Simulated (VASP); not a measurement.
Set up this calculation in VASP 6.6.1, as the native input.

```
Task                   : relaxation of cell and atoms
Functional             : r2SCAN
Dispersion             : rVV10
Potentials or basis    : VASP PAW PBE potentials, release 64 (Mg, O)
Cutoff                 : 660 eV
k mesh                 : 10 × 10 × 10
Occupations            : gaussian, width 0.02 eV
Spin                   : no spin polarisation
Target pressure        : 22.6 GPa
Dipole correction      : no
Further INCAR settings : ALGO = Normal; EDIFF = 1e-07; IBRION = 2; EDIFFG = -0.002; NSW = 100; ISIF = 3
```

Crystal: MgO.

```xyz
2
Lattice="0.0000 2.0241 2.0241 2.0241 0.0000 2.0241 2.0241 2.0241 0.0000" Properties=species:S:1:pos:R:3 pbc="T T T"
Mg    0.0000    0.0000    0.0000
O     2.0241    2.0241    2.0241
```

The input as run:

POSCAR

```
MgO
1.0
    0.0000000000      2.0241014049      2.0241014049
    2.0241014049      0.0000000000      2.0241014049
    2.0241014049      2.0241014049      0.0000000000
Mg O
1 1
Direct
    0.0000000000      0.0000000000      0.0000000000
    0.5000000000      0.5000000000      0.5000000000
```

INCAR.step1

```
ALGO = Normal
EDIFF = 1E-5
EDIFFG = -0.005
ENCUT = 660
GGA = PE
GGA_COMPAT = F
IBRION = 2
ISIF = 3
ISMEAR = 0
LASPH = T
LCHARG = F
LREAL = F
LWAVE = T
NELM = 120
NELMIN = 4
NSW = 100
PREC = Accurate
SIGMA = 0.02
```

INCAR.step2

```
ALGO = Normal
BPARAM = 11.95
CPARAM = 0.0093
EDIFF = 1E-7
EDIFFG = -0.002
ENCUT = 660
GGA_COMPAT = F
IBRION = 2
ISIF = 3
ISMEAR = 0
ISTART = 1
IVDW_NL = 2
LASPH = T
LCHARG = F
LMIXTAU = T
LREAL = F
LUSE_VDW = T
LWAVE = F
METAGGA = R2SCAN
NELM = 120
NELMIN = 4
NSW = 100
PREC = Accurate
PSTRESS = 226.0
SIGMA = 0.02
```

KPOINTS

```
k-points
0
Gamma
  10 10 10
```

Potentials or basis: VASP PAW PBE potentials, release 64 (Mg, O).

Run with:

```console
$ cat potpaw_PBE.64/Mg/POTCAR potpaw_PBE.64/O/POTCAR > POTCAR
$ cp INCAR.step1 INCAR
$ mpirun -np 1 vasp_std > vasp.out
$ cp INCAR.step2 INCAR
$ mpirun -np 1 vasp_std > vasp.out
```

It gave:

- Relaxed volume: 8.25 Å³/atom
- Relaxed cell: a = 2.858 Å, b = 2.858 Å, c = 2.858 Å, α = 60.00°, β = 60.00°, γ = 60.00°
- Space group after relaxing (to 0.1 Å): Fm-3m (No. 225)
- Energy change on relaxing (the run minimises the enthalpy): +5.8 meV/atom
- Ionic steps: 3
- Pressure after relaxing: 22.6 GPa
- Band gap on the k mesh: 6.92 eV

Caveat: the cell is relaxed towards a set pressure, so the run minimises the enthalpy, not the energy; the PAW data sets were made with another functional, which shifts forces and pressure a little.

It took 3.2 min on 1 thread of Intel(R) Xeon(R) Processor (Emerald Rapids), on a shared host, peak memory 0.22 GiB.
